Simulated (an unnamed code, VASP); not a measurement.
Two plane-wave programs on Ru

The input INCAR:

```
ALGO     = Fast           # electronic algorithm
EDIFF    = 1E-6           # SCF threshold, eV
ENCUT    = 520            # plane-wave cutoff, eV
GGA      = PE             # functional
ISIF     = 2              # what is computed and relaxed
ISMEAR   = 0              # smearing method
LASPH    = True           # aspherical terms in the spheres
LCHARG   = True           # write CHGCAR
LELF     = True           # ELF
LREAL    = False          # projectors in reciprocal space
LVHAR    = True         
LWAVE    = False          # write WAVECAR
NBANDS   = 21             # bands
NELM     = 80             # most SCF steps
PREC     = Accurate       # precision mode
SIGMA    = 0.15           # smearing width, eV
```

File KPOINTS:

```
k-points
0
Gamma
  24 24 14
```

File POSCAR:

```
Ru
1.0
    2.7200250909      0.0000000000      0.0000000000
   -1.3600125454      2.3556108276      0.0000000000
    0.0000000000      0.0000000000      4.2967694965
Ru
2
Direct
    0.3333333333      0.6666666667      0.2034534026
    0.6666666667      0.3333333333      0.7965465974
```

Input for the unnamed code:

```yaml
crystal:
  lattice:
    - [2.7200250909, 0.0, 0.0]
    - [-1.3600125454, 2.3556108276, 0.0]
    - [0.0, 0.0, 4.2967694965]
  atoms:
    - { symbol: Ru, position: [0.3333333333, 0.6666666667, 0.2034534026] }
    - { symbol: Ru, position: [0.6666666667, 0.3333333333, 0.7965465974] }
basis:
  ecutwfc: 420
kpoints:
  mp_grid: { grid: [24, 24, 14] }
hamiltonian:
  xc: pbe
scf:
  occupations: { method: gaussian, width: 0.15 }
output:
  forces: true
  stress: true
  eigenvalues: true
```

Change from the starting cell: mode 6 (250.8 1/cm) frozen in, largest displacement -0.200 Å.

Alike in both runs: task single point; functional PBE; k mesh 24 × 24 × 14; occupations gaussian, width 0.15 eV; no spin polarisation.

|  | VASP | unnamed code |
| --- | --- | --- |
| version | VASP 6.6.1 | unnamed code |
| potentials or method | VASP PAW PBE potentials, release 64 (Ru_pv) | scalar-relativistic, plane waves, PAW |
| plane-wave cutoff (eV) | 520 | 420 |
| valence electrons in the cell | 28 | 32 |

|  | VASP | unnamed code | unnamed code less VASP |
| --- | --- | --- | --- |
| gap on the k mesh at the Fermi level (eV) | none | none | - |
| rms of the force components (eV/Å) | 4.014 | 3.936 | -0.0780 |

Atom by atom the forces differ by 0.078 eV/Å (rms over components). A gap of «none» marks a metal or a gap that the smearing closes. The functional is the same, so the differences come from potentials, cutoffs and numerics. VASP's potentials hold 28 valence electrons a cell and the unnamed code's 32, so a difference there can come from the potentials and not from the codes.

Cost of the runs:

|  | unnamed code | VASP |
| --- | --- | --- |
| wall time | 8.4 s | not given |
| run on | 2 threads | 1 core |
| processor | virtual AMD Turin (Zen 5) | Intel Xeon Platinum 8488C (Sapphire Rapids) |
| launch command | `dft run input.yaml --threads 2 --pin off --max-ram 5120MiB --backend cpu --events-out ev --progress --plain --runs-dir out` | `mpirun -np 1 vasp_std > vasp.out` |

Each time is that of a single run on a shared host, so it is rough. A time includes anything else that the run computed. The unnamed code was a development build. These times show the scale of the cost.
